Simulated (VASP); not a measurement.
C, 8 atoms in the cell. It takes space group P6_3/mmc (No. 194, hexagonal). Conventional cell: a = 2.402 Å, b = 2.402 Å, c = 8.789 Å, α = 90.00°, β = 90.00°, γ = 120.00°. C (site symmetry 3m) has 4 C at 1.48 to 1.66 Å within 2.0 Å. C (site symmetry 3m) has 4 C at 1.48 to 1.68 Å within 2.0 Å.  This cell differs from its parent crystal: atoms displaced along a vibrational mode, the cell strained.

* Program: VASP 6.6.1
* Task: single point
* Functional: LDA
* Potentials or basis: VASP PAW LDA potentials, release 64 (C)
* Cutoff: 520 eV
* k mesh: 12 × 12 × 4
* Occupations: gaussian, width 0.05 eV
* Spin: no spin polarisation
* Dipole correction: no
* Further INCAR settings: ALGO = Normal; EDIFF = 1e-06; NBANDS = 26

Potentials or basis: VASP PAW LDA potentials, release 64 (C).

Command:

```console
$ cat potpaw_LDA.64/C/POTCAR > POTCAR
$ mpirun -np 1 vasp_std > vasp.out
```

Hardware: 1 thread of Intel Xeon 8481C (shared host).

Task: How long does it take, and how much memory?

Result: Wall time 32 s on 1 thread of Intel Xeon 8481C, with other jobs on the host, peak memory 0.16 GiB. Counts: scf iterations 11, k points 57.
